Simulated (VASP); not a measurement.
Here is a VASP 6.6.1 calculation.

File INCAR:

```
PREC = Accurate ; ENCUT = 500
EDIFF = 1E-6 ; ISMEAR = 0
SIGMA = 0.1 ; LREAL = F
LASPH = T ; NELM = 120
ALGO = Normal ; ISIF = 2
LWAVE = F ; LCHARG = F
GGA = PE ; NBANDS = 25
GGA_COMPAT = F
```

File KPOINTS:

```
regular mesh
0
Gamma
  15 15 18
```

Contents of POSCAR:

```
Zr
1.0
    5.1933652328      0.0000000000      0.0000000000
   -2.5966826164      4.4975862228      0.0000000000
    0.0000000000      0.0000000000      3.2351558332
Zr
3
Direct
    0.6666666667      0.3333333333      0.5000000000
    0.3333333333      0.6666666667      0.5000000000
    0.0000000000      0.0000000000      0.0000000000
```

Potentials or basis: VASP PAW PBE potentials, release 64 (Zr_sv).

The run is started by

```bash
$ cat potpaw_PBE.64/Zr_sv/POTCAR > POTCAR
$ mpirun -np 1 vasp_std > vasp.out
```

Task: What does it give for the pressure?

Result: -7.0 GPa.

Task: What does it give for the band gap on the k mesh?

Result: Zero (bands 18 and 19 overlap by 0.52 eV).

Stress tensor (GPa, compression positive):
```
-7.05  0.00  0.00
 0.00 -7.05  0.00
 0.00  0.00 -6.97
```

Caveat: the cell stands under tension.

The PBE single point behind this (3 atoms in its input) took 8.8 min (wall time) on one MPI rank of virtual AMD Turin. The host was shared with other jobs, which can slow a run.
